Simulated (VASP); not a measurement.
A run of VASP 6.6.1 is set up as follows.

The input INCAR:

```
ALGO = Normal ; EDIFF = 1E-8
ENCUT = 600 ; GGA = PS
IBRION = 6 ; ISIF = 3
ISMEAR = 0 ; LASPH = T
LCHARG = F ; LREAL = F
LWAVE = F ; NBANDS = 11
NELM = 60 ; NFREE = 2
NSW = 1 ; POTIM = 0.015
PREC = Accurate ; SIGMA = 0.01
```

The input KPOINTS:

```
k-points
0
Gamma
  8 8 8
```

POSCAR

```
MgS
1.0
    0.0000000000      2.5699591636      2.5699591636
    2.5699591636      0.0000000000      2.5699591636
    2.5699591636      2.5699591636      0.0000000000
Mg S
1 1
Direct
    0.0000000000      0.0000000000      0.0000000000
    0.5000000000      0.5000000000      0.5000000000
```

Potentials or basis: VASP PAW PBE potentials, release 64 (Mg, S).

Command:

```bash
$ cat potpaw_PBE.64/Mg/POTCAR potpaw_PBE.64/S/POTCAR > POTCAR
$ mpirun -np 1 vasp_std > vasp.out
```

Q: Estimate the elastic constants C11, C12, C44.

A: 172, 44, 56 GPa.

Q: Estimate the Voigt bulk modulus.

A: 87 GPa.

Q: What does it give for the highest phonon frequency at Γ, LO-TO splitting left out?

A: 260 cm⁻¹.

Clamped-ion elastic tensor (GPa):
```
172  44  44   0   0   0
 44 172  44   0   0   0
 44  44 172   0   0   0
  0   0   0  56   0   0
  0   0   0   0  56   0
  0   0   0   0   0  56
```

Pressure term: the cell is under a pressure of 1.8 GPa, the mean of the first three numbers on the first "in kB" line of OUTCAR. By convention, VASP's IBRION = 6 tables give the curvature of the energy in logarithmic strain, while the moduli and stability follow from the slopes of stress against strain. In a stressed cell the two differ by the pressure in the nine constants of the upper-left block (C11, C12, …, C33). So 1.8 GPa was added to those nine, and the others, such as C44, are unchanged. That makes C11 172 GPa in place of 170, and the Voigt bulk modulus 87 GPa in place of 85.

Caveat: the cell is under stress, which shifts elastic constants; the PAW data sets were made with another functional, which shifts forces and pressure a little.

Run time: the PBEsol elastic-constant run behind this (2 atoms in its input) took 4.1 min of wall time on one MPI rank of AMD EPYC 9R45 (Zen 5). The host was shared, so the time is rough.
